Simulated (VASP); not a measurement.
# Au (P6_3/mmc) in VASP: further runs

The runs below take Au through electric field gradients, with PBE, LDA.

All numbers are computed with VASP 6.6.1; they aren't measurements. Logs are shortened: lines on timing, memory, paths and dates and some standing lists are left out, and cuts for length are marked.

## (1) The cell of the first run

Symmetry: P6_3/mmc, No. 194, hexagonal system. The conventional cell has a = 2.900 Å, b = 2.900 Å, c = 4.880 Å, α = 90.00°, β = 90.00°, γ = 120.00°. Within 3.8 Å of Au (site symmetry -6m2) lie 12 Au at 2.90 to 2.96 Å.

This isn't the form of Au at room conditions, which is fcc.

## (2) Electric field gradients, PBE

INCAR reads:

```
SYSTEM = Au
  PREC = Accurate
  ENCUT = 400
  EDIFF = 1E-8
  ISMEAR = -1
  SIGMA = 0.02
  LREAL = .False.
  LASPH = .True.
  NELM = 120
  ALGO = Normal
  ISIF = 2
  LWAVE = .False.
  LCHARG = .False.
  GGA = PE
  LEFG = .True.
  NBANDS = 18
  GGA_COMPAT = .False.
```

KPOINTS reads:

```
Automatic mesh
0
Gamma
  17 17 9
  0 0 0
```

POSCAR reads:

```
Au
1.0
    2.9000000000      0.0000000000      0.0000000000
   -1.4500000000      2.5114736710      0.0000000000
    0.0000000000      0.0000000000      4.8800000000
Au
2
Direct
    0.3333333333      0.6666666667      0.7500000000
    0.6666666667      0.3333333333      0.2500000000
```

Potentials or basis: VASP PAW PBE potentials, release 64 (Au).

Started as:

```bash
> cat potpaw_PBE.64/Au/POTCAR > POTCAR
> mpirun -np 1 vasp_std > vasp.out
```

OUTCAR:

```text
SYSTEM = Au
   PREC = Accurate
   ENCUT = 400
   EDIFF = 1E-8
   ISMEAR = -1
   LREAL = .False.
   LASPH = .True.
   NELM = 120
   ISIF = 2
   GGA = PE

 ion  position               nearest neighbor table
   1  0.333  0.667  0.750-   2 2.96   2 2.96   2 2.96   2 2.96   2 2.96   2 2.96
   2  0.667  0.333  0.250-   1 2.96   1 2.96   1 2.96   1 2.96   1 2.96   1 2.96

  LATTYP: Found a hexagonal cell.
 ALAT       =     2.9000000000
 C/A-ratio  =     1.6827586207

  Lattice vectors:

 A1 = (   2.9000000000,   0.0000000000,   0.0000000000)
 A2 = (  -1.4500000000,   2.5114736710,   0.0000000000)
 A3 = (   0.0000000000,   0.0000000000,   4.8800000000)

Analysis of symmetry for initial positions (statically):
=====================================================================
 Subroutine PRICEL returns:
 Original cell was already a primitive cell.

 Routine SETGRP: Setting up the symmetry group for a
 hexagonal supercell.

 Subroutine GETGRP returns: Found 24 space group operations
 (whereof 12 operations were pure point group operations)
 out of a pool of 24 trial point group operations.

The static configuration has the point symmetry D_3d.
 The point group associated with its full space group is D_6h.

Analysis of symmetry for dynamics (positions and initial velocities):
=====================================================================
 Subroutine PRICEL returns:
 Original cell was already a primitive cell.

 Routine SETGRP: Setting up the symmetry group for a
 hexagonal supercell.

 Subroutine GETGRP returns: Found 24 space group operations
 (whereof 12 operations were pure point group operations)
 out of a pool of 24 trial point group operations.

The dynamic configuration has the point symmetry D_3d.
 The point group associated with its full space group is D_6h.

 Subroutine INISYM returns: Found 24 space group operations
 (whereof 12 operations are pure point group operations),
 and found     1 'primitive' translations

----------------------------------------------------------------------------------------

                                     Primitive cell

  volume of cell :      35.5424

  direct lattice vectors                    reciprocal lattice vectors
     2.900000000  0.000000000  0.000000000     0.344827586  0.199086300  0.000000000
    -1.450000000  2.511473671  0.000000000     0.000000000  0.398172599  0.000000000
     0.000000000  0.000000000  4.880000000     0.000000000  0.000000000  0.204918033

  length of vectors
     2.900000000  2.900000000  4.880000000     0.398172599  0.398172599  0.204918033

  position of ions in fractional coordinates (direct lattice)
     0.333333333  0.666666667  0.750000000
     0.666666667  0.333333333  0.250000000

  ion indices of the primitive-cell ions
   primitive index   ion index
                 1           1
                 2           2

----------------------------------------------------------------------------------------

 KPOINTS: Automatic mesh

Automatic generation of k-mesh.
 Grid dimensions read from file:
 generate k-points for:   17   17    9

 Generating k-lattice:

  Cartesian coordinates                     Fractional coordinates (reciprocal lattice)
     0.020283976  0.011710959  0.000000000     0.058823529  0.000000000  0.000000000
     0.000000000  0.023421918  0.000000000     0.000000000  0.058823529  0.000000000
     0.000000000  0.000000000  0.022768670     0.000000000  0.000000000  0.111111111

  Length of vectors
     0.023421918  0.023421918  0.022768670

  Shift w.r.t. Gamma in fractional coordinates (k-lattice)
     0.000000000  0.000000000  0.000000000

 Subroutine IBZKPT returns following result:
 ===========================================

 Found    165 irreducible k-points:

 Following reciprocal coordinates:
            Coordinates               Weight
  0.000000  0.000000  0.000000      1.000000
  0.058824 -0.000000  0.000000      6.000000
  0.117647 -0.000000  0.000000      6.000000
  0.176471 -0.000000  0.000000      6.000000
  0.235294 -0.000000  0.000000      6.000000
  0.294118 -0.000000  0.000000      6.000000
[... 16 lines left out ...]
  0.411765  0.117647  0.000000     12.000000
  0.176471  0.176471  0.000000      6.000000
 [... further k-points ...]
   k-points           NKPTS =    165   k-points in BZ     NKDIM =    165   number of bands    NBANDS=     18
   number of dos      NEDOS =    301   number of ions     NIONS =      2
   total plane-waves  NPLWV =  12800
   dimension x,y,z NGX =    20 NGY =   20 NGZ =   32
   dimension x,y,z NGXF=    40 NGYF=   40 NGZF=   64
   ions per type =               2
   NGX,Y,Z   is equivalent  to a cutoff of  11.47, 11.47, 10.90 a.u.
   NGXF,Y,Z  is equivalent  to a cutoff of  22.93, 22.93, 21.80 a.u.
 SYSTEM =  Au
   PREC   = accura    normal or accurate (medium, high low for compatibility)
   ISTART =      0    job   : 0-new  1-cont  2-samecut
   ICHARG =      2    charge: 1-file 2-atom 10-const
   ISPIN  =      1    spin polarized calculation?
   LNONCOLLINEAR =      F non collinear calculations
   LSORBIT =      F    spin-orbit coupling
   LASPH  =      T    aspherical Exc in radial PAW
   ENCUT  =  400.0 eV  29.40 Ry    5.42 a.u.   4.73  4.73  7.96*2*pi/ulx,y,z
   NELM   =    120;   NELMIN=  2; NELMDL= -5     # of ELM steps
   EDIFF  = 0.1E-07   stopping-criterion for ELM
   LREAL  =      F    real-space projection
   EDIFFG = 0.1E-06   stopping-criterion for IOM
   NSW    =      0    number of steps for IOM
   IBRION =     -1    ionic relax: 0-MD 1-quasi-New 2-CG
   NFREE  =      0    steps in history (QN), initial steepest desc. (CG)
   ISIF   =      2    stress and relaxation
   ISYM   =      2    0-nonsym 1-usesym 2-fastsym
   POTIM  = 0.5000    time-step for ionic-motion
   TEBEG  =    0.0;   TEEND  =   0.0 temperature during run
   PSTRESS=    0.0 pullay stress
   NELECT =      22.0000    total number of electrons
   NUPDOWN=      -1.0000    fix difference up-down
   EMIN   =  10.00;   EMAX   =-10.00  energy-range for DOS
   EFERMI =   0.00;   METHOD = LEGACY
   ISMEAR =    -1;   SIGMA  =   0.02  broadening in eV -4-tet -1-fermi 0-gaus
   EFERMI_NEDOS =   21; number of points for ismear=-14 and -15
   IALGO  =     38    algorithm
   IMIX   =      4    mixing-type and parameters
     AMIX     =   0.40;   BMIX     =  1.00
     AMIX_MAG =   1.60;   BMIX_MAG =  1.00
  volume/ion in A,a.u.               =      17.77       119.93
  Fermi-wavevector in a.u.,A,eV,Ry     =   1.395191  2.636528 26.484517  1.946557
  Thomas-Fermi vector in A             =   2.518667
   LORBIT       =      0    0 simple, 1 ext, 2 COOP (PROOUT), +10 PAW based schemes
   GGA     = PE    functional components
   LHFCALC =     F    Hartree Fock is set to
   AEXX    =    0.0000 exact exchange contribution
   IVDW    =     0    specifies the selected vdW correction
   LEPSILON=     F    determine dielectric tensor
   LRPA    =     F    only Hartree local field effects (RPA)
 non-spin polarized calculation
  energy-cutoff  :      400.00
  volume of cell :       35.54
 maximum number of plane-waves:       658
 NGX is ok and might be reduce to    20

 number of electron      21.9999993 magnetization

 Free energy of the ion-electron system (eV)
  ---------------------------------------------------
  ext. energy  EPLUGINS =         0.00000000
  ---------------------------------------------------
  free energy    TOTEN  =        -6.43329636 eV

  energy without entropy =       -6.43238192  energy(sigma->0) =       -6.43283914

 E-fermi :   8.7085     XC(G=0): -12.4662

 val. band max:        8.7054377176   @ k =   0.3529   0.1176   0.4444
 cond. band min:       8.7196624791   @ k =   0.2941   0.0588   0.3333
 fundamental gap:      0.0142247615
 Fermi energy:         8.7085351363

 k-point     1 :       0.0000    0.0000    0.0000
  band No.  band energies     occupation
      1      -0.6313      2.00000
      2       1.7563      2.00000
      3       4.1394      2.00000
      4       4.4102      2.00000
      5       4.4102      2.00000
      6       4.6965      2.00000
[... 10 lines left out ...]
     17      26.9117      0.00000
     18      26.9117      0.00000
[... 463 lines left out ...]
 k-point    24 :       0.1765    0.1765    0.0000
  band No.  band energies     occupation
      1       1.7852      2.00000
      2       3.1787      2.00000
      3       3.4648      2.00000
      4       3.5500      2.00000
      5       4.3537      2.00000
      6       4.3908      2.00000
[... 10 lines left out ...]
     17      24.2166      0.00000
     18      24.7038      0.00000

 [... further k-points ...]

------------------------ aborting loop because EDIFF is reached ----------------------------------------

  FORCE on cell =-STRESS in cart. coord.  units (eV):
  Direction    XX          YY          ZZ          XY          YZ          ZX
  --------------------------------------------------------------------------------------
  -------------------------------------------------------------------------------------
  Total        0.3228323      0.3228323      0.3725051      0.0000000     -0.0000000      0.0000000
  in kB       14.5526185     14.5526185     16.7917649      0.0000000     -0.0000000      0.0000000
  external PRESSURE =      15.2990006 kB  Pullay stress =       0.0000000 kB

 VOLUME and BASIS-vectors are now :
 -----------------------------------------------------------------------------
  energy-cutoff  :      400.00
  volume of cell :       35.54
      direct lattice vectors                 reciprocal lattice vectors
     2.900000000  0.000000000  0.000000000     0.344827586  0.199086300  0.000000000
    -1.450000000  2.511473671  0.000000000     0.000000000  0.398172599  0.000000000
     0.000000000  0.000000000  4.880000000     0.000000000  0.000000000  0.204918033

 POSITION                                       TOTAL-FORCE (eV/Angst)
 -----------------------------------------------------------------------------------
     -0.00000      1.67432      3.66000        -0.000000     -0.000000      0.000000
      1.45000      0.83716      1.22000         0.000000      0.000000      0.000000
 -----------------------------------------------------------------------------------
    total drift:                                0.000000     -0.000000      0.000000

  FREE ENERGIE OF THE ION-ELECTRON SYSTEM (eV)
  ---------------------------------------------------
  free  energy   TOTEN  =        -6.4332963616 eV

  energy  without entropy=       -6.4323819192  energy(sigma->0) =       -6.43283914

 Electric field gradients (V/A^2)
---------------------------------------------------------------------
 ion       V_xx      V_yy      V_zz      V_xy      V_xz      V_yz
---------------------------------------------------------------------
   1     -10.426   -10.426    20.852    -0.000     0.000    -0.000
   2     -10.426   -10.426    20.852    -0.000    -0.000     0.000
---------------------------------------------------------------------

 Electric field gradients after diagonalization (V/A^2)
 (convention: |V_zz| > |V_xx| > |V_yy|)
----------------------------------------------------------------------
 ion       V_xx      V_yy      V_zz     asymmetry (V_yy - V_xx)/ V_zz
----------------------------------------------------------------------
   1     -10.426   -10.425    20.852       0.000
   2     -10.426   -10.425    20.852       0.000
----------------------------------------------------------------------

           NMR quadrupolar parameters

 Cq : quadrupolar parameter    Cq=e*Q*V_zz/h
 eta: asymmetry parameters     (V_yy - V_xx)/ V_zz
 Q  : nuclear electric quadrupole moment in mb (millibarn)
----------------------------------------------------------------------
 ion       Cq(MHz)       eta       Q (mb)
----------------------------------------------------------------------
   1       0.050       0.000       1.000
   2       0.050       0.000       1.000
----------------------------------------------------------------------
```

Wall time 47 s (1 thread of Intel Xeon 8259CL, shared host); peak memory 0.18 GiB.

What came out:

| Property | Result |
| --- | --- |
| Free energy | -6.4333 eV |
| Pressure | 1.5 GPa |
| Band gap on the k mesh | zero (bands 11 and 12 overlap by 5.96 eV) |
| Largest electric field gradient by atom | Au +20.9 V/Å² |

Stress tensor (GPa, compression positive):
```
1.46 0.00 0.00
0.00 1.46 0.00
0.00 0.00 1.68
```

Levels at points of the mesh, in eV from the Fermi level:
| k point | band 7 | band 8 | band 9 | band 10 | band 11 | band 12 | band 13 | band 14 | band 15 | band 16 |
| --- | --- | --- | --- | --- | --- | --- | --- | --- | --- | --- |
| (0.00, 0.00, 0.00) | -4.01 | -3.35 | -3.35 | -2.08 | -2.08 | -0.88 | 2.53 | 14.70 | 15.72 | 16.79 |

Electric field gradients, principal values (V/Å²):
```csv
atom,least,middle,greatest (by size)
1 Au,-10.425,-10.426,20.852
2 Au,-10.425,-10.426,20.852
```

Caveat: without QUAD_EFG the Cq values of the log hold for a quadrupole moment of 1 mb, not for the nuclei; spin-orbit coupling is left out, which moves the levels of the heavy elements.

(Continued in part 2 of 2.)
